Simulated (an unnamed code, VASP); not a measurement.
## One calculation of Al2O3, two programs

```
Al O
1.0
     2.46003    1.42030    4.17712
    -2.46003    1.42030    4.17712
     0.00000   -2.84059    4.17712
Al O
4 6
Direct
  0.86356 0.86356 0.86356
  0.63644 0.63644 0.63644
  0.13644 0.13644 0.13644
  0.36356 0.36356 0.36356
  0.05616 0.44384 0.75000
  0.75000 0.05616 0.44384
  0.44384 0.75000 0.05616
  0.94384 0.55616 0.25000
  0.25000 0.94384 0.55616
  0.55616 0.25000 0.94384
```

Alike in both runs: task single point; functional PBE; k mesh 6 × 6 × 6; occupations gaussian, width 0.05 eV; no spin polarisation.

```csv
,VASP,unnamed code
version,VASP 6.6.1,unnamed code
potentials or method,"VASP PAW PBE potentials, release 64 (Al, O)","scalar-relativistic, plane waves, PAW"
plane-wave cutoff (eV),520,520
valence electrons in the cell,48,48
```

```tsv
	VASP	unnamed code	unnamed code less VASP
gap on the k mesh at the Fermi level (eV)	4.86	4.86	+0.006
least direct gap on the mesh (eV)	4.86	4.86	+0.006
pressure (GPa)	0.9	1.0	+0.07
traceless stress, the component that is largest in VASP (GPa)	10.02	10.08	+0.053
rms of the force components (eV/Å)	0.623	0.620	-0.0022
```

Atom by atom the forces differ by 0.002 eV/Å (rms over components).

Cost of the runs:

- unnamed code: 7.3 s of wall time on 2 threads of an Arm Neoverse N1, started by `dft run input.yaml --threads 2 --pin off --max-ram 4096MiB --backend cpu --events-out ev --progress --plain --runs-dir out`.

Each time is that of a single run on a host shared with other jobs, which can slow it. A run may also have computed things that aren't shown. The unnamed code was a development build.
